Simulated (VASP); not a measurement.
Ge: single point with PBEsol

Crystal: Ge.

```
CELL_PARAMETERS angstrom
-2.57449 2.57449 1.39741
2.57449 -2.57449 1.39741
2.57449 2.57449 -1.39741
ATOMIC_POSITIONS crystal
Ge 0.25000 0.75000 0.50000
Ge 0.50000 0.50000 0.00000
```

| Item | Value |
| --- | --- |
| Program | VASP 6.6.1 |
| Task | single point |
| Functional | PBEsol |
| Potentials or basis | VASP PAW PBE potentials, release 64 (Ge_d) |
| Cutoff | 500 eV |
| k mesh | 11 × 11 × 11 |
| Occupations | fermi-dirac, width 0.025 eV |
| Spin | no spin polarisation |

```yaml
Pressure: -0.7 GPa
Band_gap_on_the_k_mesh: zero (bands 14 and 15 overlap by 4.72 eV)
```

Levels at points of the mesh, in eV from the Fermi level:
```csv
k point,band 11,band 12,band 13,band 14,band 15,band 16,band 17,band 18
"(0.00, 0.00, 0.00)",-13.35,-4.10,-2.37,-2.37,3.21,7.56,7.56,8.12
```

Wall time 66 s on 1 thread of Intel(R) Xeon(R) Processor (Emerald Rapids), on a shared host, peak memory 0.2 GiB.

Caveat: the PAW data sets were made with another functional, which shifts forces and pressure a little.
